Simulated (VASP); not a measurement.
# Ti2CO2: single point with PBE+D3(BJ)

The system is Ti2CO2, a slab with vacuum.

```
CELL_PARAMETERS angstrom
2.95208 0.00000 0.00000
-1.47604 2.55658 0.00000
0.00000 0.00000 29.60000
ATOMIC_POSITIONS crystal
O 0.66667 0.33333 0.26122
O 0.33333 0.66667 0.41327
Ti 0.33333 0.66667 0.29310
Ti 0.66667 0.33333 0.38139
C 0.00000 0.00000 0.33731
```

```json
{
  "Program": "VASP 6.6.1",
  "Task": "single point",
  "Functional": "PBE",
  "Dispersion": "D3(BJ)",
  "Potentials or basis": "VASP PAW PBE potentials, release 64 (O, Ti_sv, C)",
  "Cutoff": "520 eV",
  "k mesh": "12 × 12 × 1",
  "Occupations": "gaussian, width 0.04 eV",
  "Spin": "no spin polarisation"
}
```

| Property | Result |
| --- | --- |
| Largest force | 0.048 eV/Å |
| Band gap on the k mesh | 0.13 eV (least direct gap 0.70 eV) |
| Dispersion energy per atom | -0.243 eV |

Forces in eV/Å, atoms in the order of the input:
```
O    0.000  0.000 -0.045
O    0.000  0.000  0.048
Ti   0.000  0.000  0.007
Ti   0.000  0.000  0.038
C    0.000  0.000 -0.048
```

Levels at points of the mesh, in eV from the valence-band top:
```csv
k point,band 17,band 18,band 19,band 20,band 21,band 22,band 23,band 24
"(0.00, 0.00, 0.00)",-4.67,-1.32,0.00,0.00,0.70,0.70,1.49,1.51
"(0.50, 0.00, 0.00)",-4.20,-3.87,-2.04,-1.47,0.13,1.49,2.39,2.45
```

Run time: 3.5 min on 1 thread of Intel(R) Xeon(R) Processor (Emerald Rapids) (shared host), peak memory 0.43 GiB.
